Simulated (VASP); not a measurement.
**P: single point with PBE**

Crystal: P.

```
CELL_PARAMETERS angstrom
0.00000 2.79389 2.79389
2.79389 0.00000 2.79389
2.79389 2.79389 0.00000
ATOMIC_POSITIONS crystal
P 0.00000 0.00000 0.00000
P 0.25000 0.25000 0.25000
```

This isn't the form of P at room conditions, which is orthorhombic.

```
Program             : VASP 6.6.1
Task                : single point
Functional          : PBE
Potentials or basis : VASP PAW PBE potentials, release 64 (P)
Cutoff              : 520 eV
k mesh              : 11 × 11 × 11
Occupations         : fermi-dirac, width 0.08 eV
Spin                : no spin polarisation
```

```
Pressure               : -2.4 GPa
Band gap on the k mesh : zero (bands 5 and 6 overlap by 1.55 eV)
```

Levels at points of the mesh, in eV from the Fermi level:
| k point | band 3 | band 4 | band 5 | band 6 | band 7 | band 8 |
| --- | --- | --- | --- | --- | --- | --- |
| (0.00, 0.00, 0.00) | -2.80 | -2.80 | -2.80 | 0.24 | 0.24 | 0.24 |

Run time: 20 s on 1 thread of AMD EPYC 7R13 Processor (Zen 3), with other jobs on the host, peak memory 0.14 GiB.
